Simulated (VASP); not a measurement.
A run of VASP 6.6.1 is set up as follows.

File INCAR:

```
ALGO = Normal
EDIFF = 1E-6
ENCUT = 500
GGA_COMPAT = False
ISIF = 2
ISMEAR = 0
LASPH = True
LCHARG = False
LREAL = False
LWAVE = False
NBANDS = 12
NELM = 120
PREC = Accurate
SIGMA = 0.1
```

The input KPOINTS:

```
k-points
0
Gamma
  8 8 8
```

The input POSCAR:

```
In
1.0
   -1.6261500000      1.6261500000      2.4739500000
    1.6261500000     -1.6261500000      2.4739500000
    1.6261500000      1.6261500000     -2.4739500000
In
1
Direct
    0.0000000000      0.0000000000      0.0000000000
```

Potentials or basis: VASP PAW LDA potentials, release 64 (In_d).

Command:

```bash
$ cat potpaw_LDA.64/In_d/POTCAR > POTCAR
$ mpirun -np 1 vasp_std > vasp.out
```

(1) Predict the band gap on the k mesh.

(2) What does it give for the pressure?

Answers

(1) zero (an odd number of electrons rules out a gap without spin polarisation).

(2) -2.7 GPa.

Caveat: spin-orbit coupling is left out, which moves the levels of the heavy elements.

The LDA single point behind this took 12 s of wall time on one MPI rank of Intel Xeon 8481C. The host was shared, so the time is rough.
